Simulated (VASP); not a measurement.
# Ga (P6/mmm) in VASP: single point with PBEsol-based screened hybrid with 25 % exact exchange

Aim: the single point of Ga with PBEsol-based screened hybrid with 25 % exact exchange.

Everything below comes from runs of VASP 6.6.1. Logs are shortened: lines on timing, memory, paths and dates and some standing lists are left out, and cuts for length are marked.

## Step 1: The cell of the first run

The structure is hexagonal, space group P6/mmm (No. 191). Conventional cell: a = 4.241 Å, b = 4.241 Å, c = 2.884 Å, α = 90.00°, β = 90.00°, γ = 120.00°. Ga (site symmetry -6m2) has 5 Ga at 2.45 to 2.88 Å within 3.2 Å.

This isn't the form of Ga at room conditions, which is orthorhombic.

## Step 2: Single point, PBEsol-based screened hybrid with 25 % exact exchange

POSCAR reads:

```
Ga
1.0
    4.2408970731      0.0000027514      0.0000000000
   -2.1204509194      3.6727232244      0.0000000000
    0.0000000000      0.0000000000      2.8843177311
Ga
2
Direct
    0.3333333333      0.6666666667      0.5000000000
    0.6666666667      0.3333333333      0.5000000000
```

INCAR.step1 reads:

```
SYSTEM = Ga
  ALGO = Normal
  EDIFF = 1E-5
  ENCUT = 520
  GGA = PE
  ISIF = 2
  ISMEAR = -1
  LASPH = .TRUE.
  LCHARG = .FALSE.
  LREAL = .FALSE.
  LWAVE = .TRUE.
  NBANDS = 20
  NELM = 80
  PREC = Accurate
  SIGMA = 0.05
```

INCAR.step2 reads:

```
SYSTEM = Ga
  AEXX = 0.25
  ALGO = Normal
  EDIFF = 1E-7
  ENCUT = 520
  GGA = PS
  HFSCREEN = 0.207
  ISIF = 2
  ISMEAR = -1
  ISTART = 1
  LASPH = .TRUE.
  LCHARG = .FALSE.
  LHFCALC = .TRUE.
  LREAL = .FALSE.
  LWAVE = .FALSE.
  NBANDS = 20
  NELM = 80
  PREC = Accurate
  PRECFOCK = Normal
  SIGMA = 0.05
```

KPOINTS reads:

```
k-points
0
G
  4 4 5
  0 0 0
```

Potentials or basis: VASP PAW PBE potentials, release 64 (Ga_d).

Launch:

```bash
> cat potpaw_PBE.64/Ga_d/POTCAR > POTCAR
> cp INCAR.step1 INCAR
> mpirun -np 1 vasp_std > vasp.out
> cp INCAR.step2 INCAR
> mpirun -np 1 vasp_std > vasp.out
```

OUTCAR:

```text
SYSTEM = Ga
   AEXX = 0.25
   EDIFF = 1E-7
   ENCUT = 520
   GGA = PS
   HFSCREEN = 0.207
   ISIF = 2
   ISMEAR = -1
   ISTART = 1
   LASPH = .TRUE.
   LHFCALC = .TRUE.
   LREAL = .FALSE.
   NELM = 80
   PREC = Accurate
   PRECFOCK = Normal

 ion  position               nearest neighbor table
   1  0.333  0.667  0.500-   2 2.45   2 2.45   2 2.45
   2  0.667  0.333  0.500-   1 2.45   1 2.45   1 2.45

  LATTYP: Found a hexagonal cell.
 ALAT       =     4.2408970731
 C/A-ratio  =     0.6801197203

  Lattice vectors:

 A1 = (   4.2408970731,   0.0000027514,   0.0000000000)
 A2 = (  -2.1204509194,   3.6727232244,   0.0000000000)
 A3 = (   0.0000000000,   0.0000000000,   2.8843177311)

Analysis of symmetry for initial positions (statically):
=====================================================================
 Subroutine PRICEL returns:
 Original cell was already a primitive cell.

 Routine SETGRP: Setting up the symmetry group for a
 hexagonal supercell.

 Subroutine GETGRP returns: Found 24 space group operations
 (whereof 24 operations were pure point group operations)
 out of a pool of 24 trial point group operations.

The static configuration has the point symmetry D_6h.

Analysis of symmetry for dynamics (positions and initial velocities):
=====================================================================
 Subroutine PRICEL returns:
 Original cell was already a primitive cell.

 Routine SETGRP: Setting up the symmetry group for a
 hexagonal supercell.

 Subroutine GETGRP returns: Found 24 space group operations
 (whereof 24 operations were pure point group operations)
 out of a pool of 24 trial point group operations.

The dynamic configuration has the point symmetry D_6h.

 Subroutine INISYM returns: Found 24 space group operations
 (whereof 24 operations are pure point group operations),
 and found     1 'primitive' translations

----------------------------------------------------------------------------------------

                                     Primitive cell

  volume of cell :      44.9251

  direct lattice vectors                    reciprocal lattice vectors
     4.240897073  0.000002751  0.000000000     0.235799079  0.136138866  0.000000000
    -2.120450919  3.672723224  0.000000000    -0.000000177  0.272277426  0.000000000
     0.000000000  0.000000000  2.884317731     0.000000000  0.000000000  0.346702442

  length of vectors
     4.240897073  4.240897073  2.884317731     0.272277426  0.272277426  0.346702442

  position of ions in fractional coordinates (direct lattice)
     0.333333333  0.666666667  0.500000000
     0.666666667  0.333333333  0.500000000

  ion indices of the primitive-cell ions
   primitive index   ion index
                 1           1
                 2           2

----------------------------------------------------------------------------------------

 KPOINTS: k-points

Automatic generation of k-mesh.
 Grid dimensions read from file:
 generate k-points for:    4    4    5

 Generating k-lattice:

  Cartesian coordinates                     Fractional coordinates (reciprocal lattice)
     0.058949770  0.034034716  0.000000000     0.250000000  0.000000000  0.000000000
    -0.000000044  0.068069356  0.000000000     0.000000000  0.250000000  0.000000000
     0.000000000  0.000000000  0.069340488     0.000000000  0.000000000  0.200000000

  Length of vectors
     0.068069356  0.068069356  0.069340488

  Shift w.r.t. Gamma in fractional coordinates (k-lattice)
     0.000000000  0.000000000  0.000000000

 Subroutine IBZKPT returns following result:
 ===========================================

 Found     12 irreducible k-points:

 Following reciprocal coordinates:
            Coordinates               Weight
  0.000000  0.000000  0.000000      1.000000
  0.250000  0.000000  0.000000      6.000000
  0.500000  0.000000  0.000000      3.000000
  0.250000  0.250000  0.000000      6.000000
  0.000000  0.000000  0.200000      2.000000
  0.250000  0.000000  0.200000     12.000000
  0.500000  0.000000  0.200000      6.000000
  0.250000  0.250000  0.200000     12.000000
  0.000000  0.000000  0.400000      2.000000
  0.250000  0.000000  0.400000     12.000000
  0.500000  0.000000  0.400000      6.000000
  0.250000  0.250000  0.400000     12.000000
   k-points           NKPTS =     12   k-points in BZ     NKDIM =     80   number of bands    NBANDS=     20
   number of dos      NEDOS =    301   number of ions     NIONS =      2
   total plane-waves  NPLWV =  24576
   dimension x,y,z NGX =    32 NGY =   32 NGZ =   24
   dimension x,y,z NGXF=    64 NGYF=   64 NGZF=   48
   ions per type =               2
   NGX,Y,Z   is equivalent  to a cutoff of  12.54, 12.54, 13.83 a.u.
   NGXF,Y,Z  is equivalent  to a cutoff of  25.09, 25.09, 27.67 a.u.
 SYSTEM =  Ga
   PREC   = accura    normal or accurate (medium, high low for compatibility)
   ISTART =      1    job   : 0-new  1-cont  2-samecut
   ICHARG =      0    charge: 1-file 2-atom 10-const
   ISPIN  =      1    spin polarized calculation?
   LNONCOLLINEAR =      F non collinear calculations
   LSORBIT =      F    spin-orbit coupling
   LASPH  =      T    aspherical Exc in radial PAW
   ENCUT  =  520.0 eV  38.22 Ry    6.18 a.u.   7.89  7.89  5.36*2*pi/ulx,y,z
   NELM   =     80;   NELMIN=  2; NELMDL=  0     # of ELM steps
   EDIFF  = 0.1E-06   stopping-criterion for ELM
   LREAL  =      F    real-space projection
   EDIFFG = 0.1E-05   stopping-criterion for IOM
   NSW    =      0    number of steps for IOM
   IBRION =     -1    ionic relax: 0-MD 1-quasi-New 2-CG
   NFREE  =      0    steps in history (QN), initial steepest desc. (CG)
   ISIF   =      2    stress and relaxation
   ISYM   =      3    0-nonsym 1-usesym 2-fastsym
   POTIM  = 0.5000    time-step for ionic-motion
   TEBEG  =    0.0;   TEEND  =   0.0 temperature during run
   PSTRESS=    0.0 pullay stress
   NELECT =      26.0000    total number of electrons
   NUPDOWN=      -1.0000    fix difference up-down
   EMIN   =  10.00;   EMAX   =-10.00  energy-range for DOS
   EFERMI =   0.00;   METHOD = LEGACY
   ISMEAR =    -1;   SIGMA  =   0.05  broadening in eV -4-tet -1-fermi 0-gaus
   EFERMI_NEDOS =   21; number of points for ismear=-14 and -15
   IALGO  =     38    algorithm
   IMIX   =      1    mixing-type and parameters
     AMIX     =   0.40;   BMIX     =  1.00
     AMIX_MAG =   1.60;   BMIX_MAG =  1.00
  volume/ion in A,a.u.               =      22.46       151.58
  Fermi-wavevector in a.u.,A,eV,Ry     =   1.364278  2.578112 25.323905  1.861255
  Thomas-Fermi vector in A             =   2.490608
   LORBIT       =      0    0 simple, 1 ext, 2 COOP (PROOUT), +10 PAW based schemes
   GGA     = PS    functional components
   LHFCALC =     T    Hartree Fock is set to
   PRECFOCK=normal    Normal, Fast or Accurate (Low or Medium for compatibility)
   ENCUT4O =  -1.0   cutoff for four orbital integrals eV
   NKREDX  =     1    reduce k-point grid by
   NKREDY  =     1    reduce k-point grid by
   NKREDZ  =     1    reduce k-point grid by
   AEXX    =    0.2500 exact exchange contribution
   HFSCREEN=    0.2070 screening length (either q_TF or 0.3 A-1)
   HFSCREENC=   0.2070 screening length for correlation (either q_TF or 0.3 A-1)
   ENCUTFOCK=  -1.0 apply spherical cutoff to Coloumb kernel
   IVDW    =     0    specifies the selected vdW correction
   LEPSILON=     F    determine dielectric tensor
   LRPA    =     F    only Hartree local field effects (RPA)
 non-spin polarized calculation
  energy-cutoff  :      520.00
  volume of cell :       44.93
 maximum number of plane-waves:      1218
 NGX is ok and might be reduce to    32

 number of electron      26.0000017 magnetization

 Free energy of the ion-electron system (eV)
  ---------------------------------------------------
  ext. energy  EPLUGINS =         0.00000000
  ---------------------------------------------------
  free energy    TOTEN  =        -6.82900897 eV

  energy without entropy =       -6.81918169  energy(sigma->0) =       -6.82409533

 E-fermi :   3.0707     XC(G=0):  -8.2882

 val. band max:        3.0354399345   @ k =   0.2500   0.0000   0.2000
 cond. band min:       3.4068780623   @ k =   0.0000   0.0000   0.0000
 fundamental gap:      0.3714381279
 Fermi energy:         3.0706661991

 k-point     1 :       0.0000    0.0000    0.0000
  band No.  band energies     occupation
      1     -14.4416      2.00000
      2     -14.2016      2.00000
      3     -14.2016      2.00000
      4     -14.1316      2.00000
      5     -14.1316      2.00000
      6     -14.0978      2.00000
[... 12 lines left out ...]
     19      15.1028      0.00000
     20      19.6988      0.00000

 k-point     2 :       0.2500    0.0000    0.0000
  band No.  band energies     occupation
      1     -14.4254      2.00000
      2     -14.3119      2.00000
      3     -14.3056      2.00000
      4     -14.1433      2.00000
      5     -14.1116      2.00000
      6     -14.0965      2.00000
[... 12 lines left out ...]
     19      15.6154      0.00000
     20      17.5155      0.00000

 k-point     3 :       0.5000    0.0000    0.0000
  band No.  band energies     occupation
      1     -14.4178      2.00000
      2     -14.3677      2.00000
      3     -14.3674      2.00000
      4     -14.1540      2.00000
      5     -14.1135      2.00000
      6     -14.0842      2.00000
[... 12 lines left out ...]
     19      15.2906      0.00000
     20      16.2753      0.00000

 k-point     4 :       0.2500    0.2500    0.0000
  band No.  band energies     occupation
      1     -14.4440      2.00000
      2     -14.3684      2.00000
      3     -14.3431      2.00000
      4     -14.1607      2.00000
      5     -14.0675      2.00000
      6     -14.0604      2.00000
[... 153 lines left out ...]
 k-point    11 :       0.5000    0.0000    0.4000
  band No.  band energies     occupation
      1     -14.3732      2.00000
      2     -14.3489      2.00000
      3     -14.2914      2.00000
      4     -14.2129      2.00000
      5     -14.2092      2.00000
      6     -14.0571      2.00000
[... 12 lines left out ...]
     19      16.7612      0.00000
     20      17.6693      0.00000

 k-point    12 :       0.2500    0.2500    0.4000
  band No.  band energies     occupation
      1     -14.4166      2.00000
      2     -14.3035      2.00000
      3     -14.2748      2.00000
      4     -14.2338      2.00000
      5     -14.1867      2.00000
      6     -14.0792      2.00000
[... 12 lines left out ...]
     19      16.0083      0.00000
     20      16.5632      0.00000

------------------------ aborting loop because EDIFF is reached ----------------------------------------

  FORCE on cell =-STRESS in cart. coord.  units (eV):
  Direction    XX          YY          ZZ          XY          YZ          ZX
  --------------------------------------------------------------------------------------
  -------------------------------------------------------------------------------------
  Total        0.0119375      0.0119375      0.0201875     -0.0000000      0.0000000      0.0000000
  in kB        0.4257294      0.4257294      0.7199531     -0.0000000      0.0000000      0.0000000
  external PRESSURE =       0.5238040 kB  Pullay stress =       0.0000000 kB

 VOLUME and BASIS-vectors are now :
 -----------------------------------------------------------------------------
  energy-cutoff  :      520.00
  volume of cell :       44.93
      direct lattice vectors                 reciprocal lattice vectors
     4.240897073  0.000002751  0.000000000     0.235799079  0.136138866  0.000000000
    -2.120450919  3.672723224  0.000000000    -0.000000177  0.272277426  0.000000000
     0.000000000  0.000000000  2.884317731     0.000000000  0.000000000  0.346702442

 POSITION                                       TOTAL-FORCE (eV/Angst)
 -----------------------------------------------------------------------------------
     -0.00000      2.44848      1.44216         0.000000      0.000000     -0.000000
      2.12045      1.22424      1.44216         0.000000     -0.000000      0.000000
 -----------------------------------------------------------------------------------
    total drift:                                0.000000     -0.000000     -0.000000

  FREE ENERGIE OF THE ION-ELECTRON SYSTEM (eV)
  ---------------------------------------------------
  free  energy   TOTEN  =        -6.8290089704 eV

  energy  without entropy=       -6.8191816896  energy(sigma->0) =       -6.82409533
```

It took 22 min on 1 thread of Intel Xeon Platinum 8259CL at 2.50GHz (Skylake/Cascade Lake), shared host; peak memory 0.26 GiB.

Results:

- Free energy: -6.8290 eV
- Pressure: 0.1 GPa
- Band gap on the k mesh: zero (bands 13 and 14 overlap by 3.07 eV)

Levels at points of the mesh, in eV from the Fermi level:
| k point | band 11 | band 12 | band 13 | band 14 | band 15 | band 16 |
| --- | --- | --- | --- | --- | --- | --- |
| (0.00, 0.00, 0.00) | -11.08 | 0.34 | 0.34 | 0.73 | 4.72 | 4.72 |
| (0.50, 0.00, 0.00) | -8.83 | -6.99 | -1.54 | 1.70 | 10.21 | 11.21 |

Caveat: the k points lie up to 0.44 Å⁻¹ apart, too coarse for converged energies and pressures of a metal; the PAW data sets were made with another functional, which shifts forces and pressure a little.

The gap in the log of VASP goes by the Fermi energy; the results here count the filled bands.